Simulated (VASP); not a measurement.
Input of a VASP 6.6.1 run:

Contents of INCAR:

```
SYSTEM = In3Se
  PREC = Accurate
  ENCUT = 520
  EDIFF = 1E-6
  ISMEAR = 0
  SIGMA = 0.15
  LREAL = .FALSE.
  LASPH = .TRUE.
  NELM = 80
  ALGO = Normal
  ISIF = 2
  LWAVE = .FALSE.
  LCHARG = .TRUE.
  GGA = PS
  IVDW = 12
  LELF = .TRUE.
  LVHAR = .TRUE.
  NBANDS = 30
```

Contents of KPOINTS:

```
Automatic mesh
0
G
  10 10 10
  0 0 0
```

The input POSCAR:

```
In3Se
1.0
    4.7089226221      0.0000000000      0.0000000000
    0.0000000000      4.7089226221      0.0000000000
    0.0000000000      0.0000000000      4.6156859542
In Se
3 1
Direct
    0.0000000000      0.5000000000      0.5000000000
    0.5000000000      0.0000000000      0.5000000000
    0.5000000000      0.5000000000      0.0000000000
    0.0000000000      0.0000000000      0.0000000000
```

Potentials or basis: VASP PAW PBE potentials, release 64 (In_d, Se).

The run is started by

```sh
$ cat potpaw_PBE.64/In_d/POTCAR potpaw_PBE.64/Se/POTCAR > POTCAR
$ mpirun -np 1 vasp_std > vasp.out
```

Task: Predict the band gap on the k mesh.

Result: Zero (an odd number of electrons rules out a gap without spin polarisation).

Task: Predict the pressure.

Result: -2.5 GPa.

Task: Estimate the dispersion energy per atom.

Result: -0.348 eV.

Caveat: the PAW data sets were made with another functional, which shifts forces and pressure a little; spin-orbit coupling is left out, which moves the levels of the heavy elements.

Time and hardware: the PBEsol+D3(BJ) single point behind this (4 atoms in its input) took 4.2 min of wall time on one MPI rank of Intel Xeon Platinum 8488C (Sapphire Rapids). The host was shared with other jobs.
